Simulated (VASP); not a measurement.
# NaMgI3 (P1) in VASP: single point with PBEsol

Aim: the single point of NaMgI3 with PBEsol.

All numbers are computed with VASP 6.6.1; they aren't measurements. Logs are shortened: lines on timing, memory, paths and dates and some standing lists are left out, and cuts for length are marked.

**1. The cell of the first run**

The typed cell holds 10 atoms: a = 5.814 Å, b = 5.814 Å, c = 11.685 Å, α = 90.01°, β = 90.05°, γ = 89.85°.

**2. Single point, PBEsol**

Contents of INCAR:

```
SYSTEM = NaMgI3
  PREC = Accurate
  ENCUT = 520
  EDIFF = 1E-6
  ISMEAR = -1
  SIGMA = 0.05
  LREAL = .FALSE.
  LASPH = .TRUE.
  NELM = 80
  ALGO = Normal
  ISIF = 2
  LWAVE = .FALSE.
  LCHARG = .FALSE.
  GGA = PS
  NBANDS = 41
```

Contents of KPOINTS:

```
regular mesh
0
G
  4 4 2
  0 0 0
```

Contents of POSCAR:

```
NaMgI3
1.0
    5.8140171492      0.0074593841     -0.0027260594
    0.0076722496      5.8144676686     -0.0005436816
   -0.0056686682     -0.0012285376     11.6848127445
Na Mg I
2 2 6
Direct
   -0.2456308666      0.0133942091      0.0033985436
    0.0227697158     -0.2550745781      0.5030948634
    0.5258126382      0.5164288680      0.2531368079
    0.5258718200      0.5161865020      0.7532352660
    0.5407410141      0.5166032508      0.0029746684
    0.5473480347      0.0226977303      0.2515866410
    0.0318005431      0.5395108499      0.2543844696
    0.5260208174      0.5311094310      0.5032061642
    0.5483311511      0.0221166226      0.7544464602
    0.0319611081      0.5375891987      0.7514772728
```

Potentials or basis: VASP PAW PBE potentials, release 64 (Na_pv, Mg, I).

Started as:

```console
> cat potpaw_PBE.64/Na_pv/POTCAR potpaw_PBE.64/Mg/POTCAR potpaw_PBE.64/I/POTCAR > POTCAR
> mpirun -np 1 vasp_std > vasp.out
```

OUTCAR:

```text
SYSTEM = NaMgI3
   PREC = Accurate
   ENCUT = 520
   EDIFF = 1E-6
   ISMEAR = -1
   LREAL = .FALSE.
   LASPH = .TRUE.
   NELM = 80
   ISIF = 2
   GGA = PS

 ion  position               nearest neighbor table
   1  0.754  0.013  0.003-   6 3.14   9 3.15   5 3.15   5 3.18
   2  0.023  0.745  0.503-   7 3.14  10 3.14   8 3.15   8 3.18
   3  0.526  0.516  0.253-   6 2.87   7 2.88   8 2.92   5 2.92   7 2.95   6 2.95
   4  0.526  0.516  0.753-  10 2.87   9 2.88   5 2.92   8 2.92   9 2.94  10 2.95
   5  0.541  0.517  0.003-   4 2.92   3 2.92   1 3.15   1 3.18
   6  0.547  0.023  0.252-   3 2.87   3 2.95   1 3.14
   7  0.032  0.540  0.254-   3 2.88   3 2.95   2 3.14
   8  0.526  0.531  0.503-   4 2.92   3 2.92   2 3.15   2 3.18
   9  0.548  0.022  0.754-   4 2.88   4 2.94   1 3.15
  10  0.032  0.538  0.751-   4 2.87   4 2.95   2 3.14

  LATTYP: Found a triclinic cell.
 ALAT       =     5.8140225735
 B/A-ratio  =     1.0000774304
 C/A-ratio  =     2.0097641584
 COS(alpha) =     0.0001992846
 COS(beta)  =     0.0009541423
 COS(gamma) =     0.0026025494

  Lattice vectors:

 A1 = (  -5.8140171492,  -0.0074593841,   0.0027260594)
 A2 = (  -0.0076722496,  -5.8144676686,   0.0005436816)
 A3 = (  -0.0056686682,  -0.0012285376,  11.6848127445)

Analysis of symmetry for initial positions (statically):
=====================================================================
 Subroutine PRICEL returns:
 Original cell was already a primitive cell.

 Routine SETGRP: Setting up the symmetry group for a
 triclinic supercell.

 Subroutine GETGRP returns: Found  1 space group operations
 (whereof  1 operations were pure point group operations)
 out of a pool of  2 trial point group operations.

The static configuration has the point symmetry C_1 .

Analysis of symmetry for dynamics (positions and initial velocities):
=====================================================================
 Subroutine PRICEL returns:
 Original cell was already a primitive cell.

 Routine SETGRP: Setting up the symmetry group for a
 triclinic supercell.

 Subroutine GETGRP returns: Found  1 space group operations
 (whereof  1 operations were pure point group operations)
 out of a pool of  2 trial point group operations.

The dynamic configuration has the point symmetry C_1 .

 Subroutine INISYM returns: Found  1 space group operations
 (whereof  1 operations are pure point group operations),
 and found     1 'primitive' translations

----------------------------------------------------------------------------------------

                                     Primitive cell

  volume of cell :     395.0092

  direct lattice vectors                    reciprocal lattice vectors
     5.814017149  0.007459384 -0.002726059     0.171998447 -0.000226946  0.000083418
     0.007672250  5.814467669 -0.000543682    -0.000220648  0.171985083  0.000017975
    -0.005668668 -0.001228538 11.684812745     0.000040117  0.000007949  0.085581195

  length of vectors
     5.814022573  5.814472756 11.684814184     0.171998617  0.171985225  0.085581205

  position of ions in fractional coordinates (direct lattice)
     0.754369133  0.013394209  0.003398544
     0.022769716  0.744925422  0.503094863
     0.525812638  0.516428868  0.253136808
     0.525871820  0.516186502  0.753235266
     0.540741014  0.516603251  0.002974668
     0.547348035  0.022697730  0.251586641
     0.031800543  0.539510850  0.254384470
     0.526020817  0.531109431  0.503206164
     0.548331151  0.022116623  0.754446460
     0.031961108  0.537589199  0.751477273

  ion indices of the primitive-cell ions
   primitive index   ion index
                 1           1
                 2           2
                 3           3
                 4           4
                 5           5
                 6           6
                 7           7
                 8           8
                 9           9
                10          10

----------------------------------------------------------------------------------------

 KPOINTS: regular mesh

Automatic generation of k-mesh.
 Grid dimensions read from file:
 generate k-points for:    4    4    2

 Generating k-lattice:

  Cartesian coordinates                     Fractional coordinates (reciprocal lattice)
     0.042999612 -0.000056736  0.000020854     0.250000000 -0.000000000  0.000000000
    -0.000055162  0.042996271  0.000004494    -0.000000000  0.250000000  0.000000000
     0.000020058  0.000003975  0.042790597     0.000000000  0.000000000  0.500000000

  Length of vectors
     0.042999654  0.042996306  0.042790602

  Shift w.r.t. Gamma in fractional coordinates (k-lattice)
     0.000000000  0.000000000  0.000000000

 Subroutine IBZKPT returns following result:
 ===========================================

 Found     20 irreducible k-points:

 Following reciprocal coordinates:
            Coordinates               Weight
  0.000000  0.000000  0.000000      1.000000
  0.250000 -0.000000  0.000000      2.000000
  0.500000 -0.000000  0.000000      1.000000
 -0.000000  0.250000  0.000000      2.000000
  0.250000  0.250000  0.000000      2.000000
  0.500000  0.250000  0.000000      2.000000
[... 12 lines left out ...]
  0.250000  0.500000  0.500000      2.000000
  0.500000  0.500000  0.500000      1.000000
   k-points           NKPTS =     20   k-points in BZ     NKDIM =     20   number of bands    NBANDS=     41
   number of dos      NEDOS =    301   number of ions     NIONS =     10
   total plane-waves  NPLWV = 207360
   dimension x,y,z NGX =    48 NGY =   48 NGZ =   90
   dimension x,y,z NGXF=    96 NGYF=   96 NGZF=  180
   ions per type =               2   2   6
   NGX,Y,Z   is equivalent  to a cutoff of  13.73, 13.72, 12.80 a.u.
   NGXF,Y,Z  is equivalent  to a cutoff of  27.45, 27.45, 25.61 a.u.
 SYSTEM =  NaMgI3
   PREC   = accura    normal or accurate (medium, high low for compatibility)
   ISTART =      0    job   : 0-new  1-cont  2-samecut
   ICHARG =      2    charge: 1-file 2-atom 10-const
   ISPIN  =      1    spin polarized calculation?
   LNONCOLLINEAR =      F non collinear calculations
   LSORBIT =      F    spin-orbit coupling
   LASPH  =      T    aspherical Exc in radial PAW
   ENCUT  =  520.0 eV  38.22 Ry    6.18 a.u.  10.81 10.81 21.73*2*pi/ulx,y,z
   NELM   =     80;   NELMIN=  2; NELMDL= -5     # of ELM steps
   EDIFF  = 0.1E-05   stopping-criterion for ELM
   LREAL  =      F    real-space projection
   EDIFFG = 0.1E-04   stopping-criterion for IOM
   NSW    =      0    number of steps for IOM
   IBRION =     -1    ionic relax: 0-MD 1-quasi-New 2-CG
   NFREE  =      0    steps in history (QN), initial steepest desc. (CG)
   ISIF   =      2    stress and relaxation
   ISYM   =      2    0-nonsym 1-usesym 2-fastsym
   POTIM  = 0.5000    time-step for ionic-motion
   TEBEG  =    0.0;   TEEND  =   0.0 temperature during run
   PSTRESS=    0.0 pullay stress
   NELECT =      60.0000    total number of electrons
   NUPDOWN=      -1.0000    fix difference up-down
   EMIN   =  10.00;   EMAX   =-10.00  energy-range for DOS
   EFERMI =   0.00;   METHOD = LEGACY
   ISMEAR =    -1;   SIGMA  =   0.05  broadening in eV -4-tet -1-fermi 0-gaus
   EFERMI_NEDOS =   21; number of points for ismear=-14 and -15
   IALGO  =     38    algorithm
   IMIX   =      4    mixing-type and parameters
     AMIX     =   0.40;   BMIX     =  1.00
     AMIX_MAG =   1.60;   BMIX_MAG =  1.00
  volume/ion in A,a.u.               =      39.50       266.57
  Fermi-wavevector in a.u.,A,eV,Ry     =   0.873486  1.650650 10.380954  0.762979
  Thomas-Fermi vector in A             =   1.992884
   LORBIT       =      0    0 simple, 1 ext, 2 COOP (PROOUT), +10 PAW based schemes
   GGA     = PS    functional components
   LHFCALC =     F    Hartree Fock is set to
   AEXX    =    0.0000 exact exchange contribution
   IVDW    =     0    specifies the selected vdW correction
   LEPSILON=     F    determine dielectric tensor
   LRPA    =     F    only Hartree local field effects (RPA)
 non-spin polarized calculation
  energy-cutoff  :      520.00
  volume of cell :      395.01
 maximum number of plane-waves:     10675
 NGX is ok and might be reduce to    48
   NGX = 21   NGY = 21   NGZ = 43

 number of electron      59.9999981 magnetization

 Free energy of the ion-electron system (eV)
  ---------------------------------------------------
  ext. energy  EPLUGINS =         0.00000000
  ---------------------------------------------------
  free energy    TOTEN  =       -26.64119789 eV

  energy without entropy =      -26.64119222  energy(sigma->0) =      -26.64119506

 E-fermi :   1.7325     XC(G=0):  -7.3351

 val. band max:        1.1978306366   @ k =   0.5000   0.5000   0.0000
 cond. band min:       2.2031885572   @ k =   0.0000   0.0000   0.0000
 fundamental gap:      1.0053579207
 Fermi energy:         1.7325343070

 k-point     1 :       0.0000    0.0000    0.0000
  band No.  band energies     occupation
      1     -22.2018      2.00000
      2     -22.2002      2.00000
      3     -22.1760      2.00000
      4     -22.1744      2.00000
      5     -22.1658      2.00000
      6     -22.1642      2.00000
[... 33 lines left out ...]
     40       6.8650      0.00000
     41       6.9754      0.00000

 k-point     2 :       0.2500   -0.0000    0.0000
  band No.  band energies     occupation
      1     -22.2018      2.00000
      2     -22.2002      2.00000
      3     -22.1760      2.00000
      4     -22.1746      2.00000
      5     -22.1658      2.00000
      6     -22.1642      2.00000
[... 781 lines left out ...]
     40       7.2735      0.00000
     41       7.2904      0.00000

 k-point    20 :       0.5000    0.5000    0.5000
  band No.  band energies     occupation
      1     -22.2018      2.00000
      2     -22.2002      2.00000
      3     -22.1765      2.00000
      4     -22.1749      2.00000
      5     -22.1657      2.00000
      6     -22.1642      2.00000
[... 33 lines left out ...]
     40       7.5821      0.00000
     41       7.6833      0.00000

------------------------ aborting loop because EDIFF is reached ----------------------------------------

  FORCE on cell =-STRESS in cart. coord.  units (eV):
  Direction    XX          YY          ZZ          XY          YZ          ZX
  --------------------------------------------------------------------------------------
  -------------------------------------------------------------------------------------
  Total       -0.0279969     -0.0279851     -0.0217390     -0.0174858      0.0052419      0.0157317
  in kB       -0.1135570     -0.1135088     -0.0881744     -0.0709231      0.0212613      0.0638085
  external PRESSURE =      -0.1050801 kB  Pullay stress =       0.0000000 kB

 VOLUME and BASIS-vectors are now :
 -----------------------------------------------------------------------------
  energy-cutoff  :      520.00
  volume of cell :      395.01
      direct lattice vectors                 reciprocal lattice vectors
     5.814017149  0.007459384 -0.002726059     0.171998447 -0.000226946  0.000083418
     0.007672250  5.814467669 -0.000543682    -0.000220648  0.171985083  0.000017975
    -0.005668668 -0.001228538 11.684812745     0.000040117  0.000007949  0.085581195

 POSITION                                       TOTAL-FORCE (eV/Angst)
 -----------------------------------------------------------------------------------
      4.38600      0.08350      0.03765         0.004230     -0.001871     -0.002773
      0.13525      4.33090      5.87810        -0.001462      0.004765      0.003113
      3.05961      3.00637      2.95614         0.000216      0.000850      0.001289
      3.05712      3.00435      8.79970         0.000080     -0.000112     -0.003195
      3.14782      3.00780      0.03300        -0.000780     -0.000719      0.007527
      3.18104      0.13575      2.93824        -0.001332     -0.000082      0.004284
      0.18759      3.13689      2.97205        -0.000797     -0.002996     -0.004152
      3.05952      3.09142      5.87815        -0.000610     -0.000318     -0.008284
      3.18390      0.13176      8.81406        -0.001261      0.001244     -0.000796
      0.18569      3.12511      8.78049         0.001714     -0.000760      0.002986
 -----------------------------------------------------------------------------------
    total drift:                               -0.002165     -0.001573      0.000960

  FREE ENERGIE OF THE ION-ELECTRON SYSTEM (eV)
  ---------------------------------------------------
  free  energy   TOTEN  =       -26.6411978944 eV

  energy  without entropy=      -26.6411922158  energy(sigma->0) =      -26.64119506
```

Run time: 15 min. Hardware: 1 thread of Intel Xeon 8259CL, shared host; peak memory 0.64 GiB.

What came out:

```yaml
Free_energy: -26.6412 eV
Pressure: 0.0 GPa
Largest_force: 0.008 eV/Å
Band_gap_on_the_k_mesh: 1.01 eV (least direct gap 1.59 eV)
```

Forces on the atoms (eV/Å):
```
Na   0.004 -0.002 -0.003
Na  -0.001  0.005  0.003
Mg   0.000  0.001  0.001
Mg   0.000  0.000 -0.003
I   -0.001 -0.001  0.008
I   -0.001  0.000  0.004
I   -0.001 -0.003 -0.004
I   -0.001  0.000 -0.008
I   -0.001  0.001 -0.001
I    0.002 -0.001  0.003
```

Caveat: the PAW data sets were made with another functional, which shifts forces and pressure a little; spin-orbit coupling is left out, which moves the levels of the heavy elements.
